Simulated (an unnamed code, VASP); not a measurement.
**Ta3P2: VASP beside the unnamed code**

```
Ta P
1.0
     0.00000    4.16479    6.31955
     3.89221    0.00000    6.31955
     3.89221    4.16479    0.00000
Ta P
6 4
Cartesian
  1.6098 4.1648 5.3906
  1.6098 4.1648 7.2485
  6.1746 4.1648 7.2485
  6.1746 4.1648 5.3906
  3.8922 4.1648 10.7672
  3.8922 4.1648 1.8718
  3.8922 5.9806 6.3195
  3.8922 2.3489 6.3195
  1.9461 2.0824 3.1598
  5.8383 6.2472 9.4793
```

Alike in both runs: task relaxation of cell and atoms; functional PBE; k mesh 4 × 4 × 4; occupations gaussian, width 0.1 eV; no spin polarisation.

```csv
,VASP,unnamed code
version,VASP 6.6.1,unnamed code
potentials or method,"VASP PAW PBE potentials, release 64 (Ta_pv, P), cutoff 600 eV","scalar-relativistic, plane waves, PAW"
valence electrons in the cell,86,98
```

```csv
,VASP,unnamed code,unnamed code less VASP
"gap on the k mesh at the Fermi level, each at its own relaxed structure (eV)",none,none,-
relaxed volume (Å³/atom),15.90,15.87,-0.034
relaxed cell length with the largest relative difference (Å),5.147,5.132,-0.0153
```

A gap of «none» marks a metal or a gap that the smearing closes. VASP's potentials hold 86 valence electrons a cell and the unnamed code's 98, so a difference there can come from the potentials and not from the codes.

Spin-orbit coupling is off throughout. Noted on VASP's run: the volume moved by over 15 %.

Time and hardware:

|  | VASP | unnamed code |
| --- | --- | --- |
| wall time | not given | 192 s |
| run on | 1 core | 1 thread |
| processor | Intel Xeon 6975P-C (Granite Rapids) | not recorded |
| launch command | `mpirun -np 1 vasp_std > vasp.out` | `dft run input.yaml --threads 1 --pin off --max-ram 2560MiB --backend cpu --events-out ev --progress --plain --runs-dir out` |

Each run was timed once on a host shared with other jobs, which can slow it. The unnamed code's time covers its whole relaxation, of 18 steps. The unnamed code was a development build. These times show the scale of the cost.
